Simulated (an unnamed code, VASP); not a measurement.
**SnSe in VASP and in the unnamed code**

```
CELL_PARAMETERS angstrom
0.00000 2.98489 2.98489
2.98489 0.00000 2.98489
2.98489 2.98489 0.00000
ATOMIC_POSITIONS crystal
Sn 0.00000 0.00000 0.00000
Se 0.50000 0.50000 0.50000
```

Alike in both runs: task single point; functional HSE06; k mesh 4 × 4 × 4; no spin polarisation.

```csv
,VASP,unnamed code
version,VASP 6.6.1,unnamed code
potentials or method,"VASP PAW PBE potentials, release 64 (Sn_d, Se)","plane waves, PAW"
plane-wave cutoff (eV),520,420
occupations,"gaussian, width 0.01 eV",fixed
valence electrons in the cell,20,30
```

```csv
,VASP,unnamed code,unnamed code less VASP
gap on the k mesh at the Fermi level (eV),0.61,0.62,+0.009
pressure (GPa),-0.6,-0.6,+0.07
```

VASP's potentials hold 20 valence electrons a cell and the unnamed code's 30, so a difference there can come from the potentials and not from the codes. The unnamed code's warnings: stress exchange threshold loose, stress scf threshold loose.

The k mesh is coarse, so the values compare programs but aren't converged.

How long it took:

- unnamed code: 5.9 s of wall time on 4 threads (processor not recorded), started by `dft run input.yaml --threads 4 --pin off --max-ram 3686MiB --backend cpu --events-out ev --progress --plain --runs-dir out`.

Each time is that of a single run on a host shared with other jobs, which can slow it. A run may also have computed things that aren't shown. The unnamed code was a development build.
